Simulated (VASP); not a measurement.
A run of VASP 6.6.1 is set up as follows.

POSCAR

```
MgSe
1.0
    0.0000000000      3.0318601759      3.0318601759
    3.0318601759      0.0000000000      3.0318601759
    3.0318601759      3.0318601759      0.0000000000
Mg Se
1 1
Direct
    0.0000000000      0.0000000000      0.0000000000
    0.2500000000      0.2500000000      0.2500000000
```

INCAR.step1

```
PREC = Accurate ; ENCUT = 660
ISMEAR = 0 ; SIGMA = 0.01
LREAL = False ; LASPH = True
NELM = 120 ; NBANDS = 11
GGA = PE ; ALGO = Normal
EDIFF = 1E-5 ; LWAVE = True
LCHARG = False ; GGA_COMPAT = False
```

Contents of INCAR.step2:

```
PREC = Accurate ; ENCUT = 660
EDIFF = 1E-6 ; ISMEAR = 0
SIGMA = 0.01 ; LREAL = False
LASPH = True ; NELM = 120
ALGO = Normal ; ISIF = 2
LWAVE = False ; LCHARG = True
METAGGA = R2SCAN ; LMIXTAU = True
LELF = True ; LVHAR = True
NBANDS = 11 ; ISTART = 1
GGA_COMPAT = False
```

KPOINTS

```
regular mesh
0
Gamma
  6 6 6
```

Potentials or basis: VASP PAW PBE potentials, release 64 (Mg, Se).

Command:

```bash
$ cat potpaw_PBE.64/Mg/POTCAR potpaw_PBE.64/Se/POTCAR > POTCAR
$ cp INCAR.step1 INCAR
$ mpirun -np 1 vasp_std > vasp.out
$ cp INCAR.step2 INCAR
$ mpirun -np 1 vasp_std > vasp.out
```

Problem. Predict the pressure.

Solution. -2.8 GPa.

Problem. What does it give for the band gap on the k mesh?

Solution. 3.05 eV, direct.

Caveat: the PAW data sets were made with another functional, which shifts forces and pressure a little.

Time and hardware: the r2SCAN single point behind this (2 atoms in its input) took 57 s of wall time on one MPI rank of AMD EPYC 9R45 (Zen 5). The host was shared, so the time is rough.
